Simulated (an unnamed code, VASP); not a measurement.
LiCl in VASP and in the unnamed code

POSCAR

```
LiCl
1.0
    0.0000000000      2.5037493100      2.5037493100
    2.5037493100      0.0000000000      2.5037493100
    2.5037493100      2.5037493100      0.0000000000
Li Cl
1 1
Direct
    0.0000000000      0.0000000000      0.0000000000
    0.5000000000      0.5000000000      0.5000000000
```

File INCAR.step1:

```
ALGO = Normal
EDIFF = 1E-4
ENCUT = 520
GGA = PE
ISMEAR = -1
LASPH = True
LCHARG = False
LREAL = False
LWAVE = True
NELM = 60
PREC = Accurate
SIGMA = 0.02
```

Contents of INCAR.step2:

```
ALGO = Normal
EDIFF = 1E-6
EDIFFG = -0.01
ENCUT = 520
IBRION = 2
ISIF = 2
ISMEAR = -1
ISTART = 1
LASPH = True
LCHARG = False
LMIXTAU = True
LREAL = False
LWAVE = False
METAGGA = R2SCAN
NELM = 60
NSW = 50
PREC = Accurate
SIGMA = 0.02
```

File KPOINTS:

```
k-points
0
Gamma
  10 10 10
```

Input for the unnamed code:

```yaml
crystal:
  lattice:
    - [0.0, 2.50374931, 2.50374931]
    - [2.50374931, 0.0, 2.50374931]
    - [2.50374931, 2.50374931, 0.0]
  atoms:
    - { symbol: Li, position: [0.0, 0.0, 0.0] }
    - { symbol: Cl, position: [0.5, 0.5, 0.5] }
  symmetry: { tolerance: 0.0003 }
hamiltonian:
  xc: r2scan
  pseudopotentials: { kind: paw, paw: { folder: soft_1 } }
basis:
  ecutwfc: 500
magnetization:
  spin_polarized: false
scf:
  occupations: { method: fermi_dirac, width: 0.02 }
kpoints:
  mp_grid: { grid: [10, 10, 10], shift: [0, 0, 0] }
  band_path:
    path:
      - [0.0, 0.0, 0.0]
      - [0.5, 0.0, 0.5]
      - [0.625, 0.25, 0.625]
      - [0.375, 0.375, 0.75]
      - [0.0, 0.0, 0.0]
      - [0.5, 0.5, 0.5]
      - [0.5, 0.25, 0.75]
      - [0.5, 0.0, 0.5]
    npoints: 10
output:
  forces: true
  stress: true
  eigenvalues: true
  write_potential: true
  elf: true
  volumetric_format: npy
  dos: { e_range: [-12, 8], de: 0.05 }
relax:
  max_steps: 30
```

Alike in both runs: task relaxation of the atoms; functional r2SCAN; k mesh 10 × 10 × 10; occupations fermi-dirac, width 0.02 eV; no spin polarisation.

|  | VASP | unnamed code |
| --- | --- | --- |
| version | VASP 6.6.1 | unnamed code |
| potentials or method | VASP PAW PBE potentials, release 64 (Li_sv, Cl) | PAW plane waves |
| plane-wave cutoff (eV) | 520 | 500 |
| valence electrons in the cell | 10 | 10 |

The unnamed code gave:

- gap on the k mesh at the Fermi level, each at its own relaxed structure (eV): 7.61

What did VASP give for the same quantities?

gap on the k mesh at the Fermi level, each at its own relaxed structure (eV): 7.62.

VASP's potentials were made for PBE, not for r2SCAN. The unnamed code's warnings: stress scf threshold loose.

Noted on VASP's run: the cutoff is under 1.25 times that of the potentials, so the pressure is a little rough; the relaxation stopped at its first step, so nothing moved.

Time and hardware:

|  | VASP | unnamed code |
| --- | --- | --- |
| wall time | not given | 2.7 s |
| run on | 1 core | 2 threads |
| processor | Intel Xeon 6975P-C (Granite Rapids) | Arm Neoverse V2 |
| launch command | `mpirun -np 1 vasp_std > vasp.out` | `dft run input.yaml --threads 2 --pin off --max-ram 5632MiB --backend cpu --events-out ev --progress --plain --runs-dir out` |

Each run was timed once on a shared host, so it is rough. The unnamed code's time covers its whole relaxation. The unnamed code was a development build. These times show the scale of the cost.
